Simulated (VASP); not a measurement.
Input of a VASP 6.6.1 run:

INCAR

```
PREC = Accurate
ENCUT = 500
EDIFF = 1E-6
ISMEAR = 0
SIGMA = 0.02
LREAL = False
LASPH = True
NELM = 120
ALGO = Normal
ISIF = 2
LWAVE = False
LCHARG = False
NBANDS = 36
GGA_COMPAT = False
```

File KPOINTS:

```
regular mesh
0
Gamma
  10 10 4
```

Contents of POSCAR:

```
InAs
1.0
    4.3042734106      0.0000000000      0.0000000000
   -2.1521367053      3.7276101184      0.0000000000
    0.0000000000      0.0000000000     10.3775817535
In As
3 3
Direct
    0.0000000000      0.0000000000     -0.0000139691
    0.6666666667      0.3333333333      0.3333193643
    0.3333333333      0.6666666667      0.6666526976
    0.0000000000      0.0000000000      0.2500139691
    0.6666666667      0.3333333333      0.5833473024
    0.3333333333      0.6666666667      0.9166806357
```

Potentials or basis: VASP PAW LDA potentials, release 64 (In_d, As).

Launch:

```console
$ cat potpaw_LDA.64/In_d/POTCAR potpaw_LDA.64/As/POTCAR > POTCAR
$ mpirun -np 1 vasp_std > vasp.out
```

Question: Estimate the largest force.

Answer: 0.147 eV/Å.

Question: What does it give for the pressure?

Answer: -0.7 GPa.

Question: Predict the band gap on the k mesh.

Answer: 0.04 eV.

Stress tensor (GPa, compression positive):
```
-1.29  0.00  0.00
 0.00 -1.29  0.00
 0.00  0.00  0.61
```

Caveat: semilocal functionals underestimate gaps, and a narrow one can read as zero; spin-orbit coupling is left out, which moves the levels of the heavy elements.

The LDA single point behind this (6 atoms in its input) took 4.3 min of wall time on one MPI rank of virtual AMD Turin. The host was shared, so the time is rough.
